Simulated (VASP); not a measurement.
Set up this calculation in VASP 6.6.1, as the native input.

```
Task                   : single point
Functional             : LDA
Potentials or basis    : VASP PAW LDA potentials, release 64 (In_d, As)
Cutoff                 : 500 eV
k mesh                 : 10 × 10 × 10
Occupations            : gaussian, width 0.1 eV
Spin                   : no spin polarisation
Dipole correction      : no
Further INCAR settings : ALGO = Normal; EDIFF = 1e-06; NBANDS = 16
```

The structure of InAs lies in POSCAR:

```
InAs
1.0
    0.0000000000      2.9830783314      2.9830783314
    2.9830783314      0.0000000000      2.9830783314
    2.9830783314      2.9830783314      0.0000000000
In As
1 1
Direct
    0.0000000000      0.0000000000      0.0000000000
    0.2500000000      0.2500000000      0.2500000000
```

This cell differs from its parent crystal: strained cell.

These files were run (other wordings do the same):

INCAR

```
SYSTEM = InAs
PREC = Accurate ; ENCUT = 500
EDIFF = 1E-6 ; ISMEAR = 0
SIGMA = 0.1 ; LREAL = .FALSE.
LASPH = .TRUE. ; NELM = 120
ALGO = Normal ; ISIF = 2
LWAVE = .FALSE. ; LCHARG = .FALSE.
GGA = CA ; NBANDS = 16
GGA_COMPAT = .FALSE.
```

KPOINTS

```
regular mesh
0
G
  10 10 10
  0 0 0
```

Potentials or basis: VASP PAW LDA potentials, release 64 (In_d, As).

Launch:

```console
$ cat potpaw_LDA.64/In_d/POTCAR potpaw_LDA.64/As/POTCAR > POTCAR
$ mpirun -np 1 vasp_std > vasp.out
```

It gave:

* Pressure: 2.1 GPa
* Band gap on the k mesh: zero (filled and empty bands touch)

Caveat: the cell differs from its parent crystal (strained cell); semilocal functionals underestimate gaps, and a narrow one can read as zero; spin-orbit coupling is left out, which moves the levels of the heavy elements.

Run time: 37 s on 1 thread of Intel Xeon 8259CL, with other jobs on the host, peak memory 0.18 GiB.
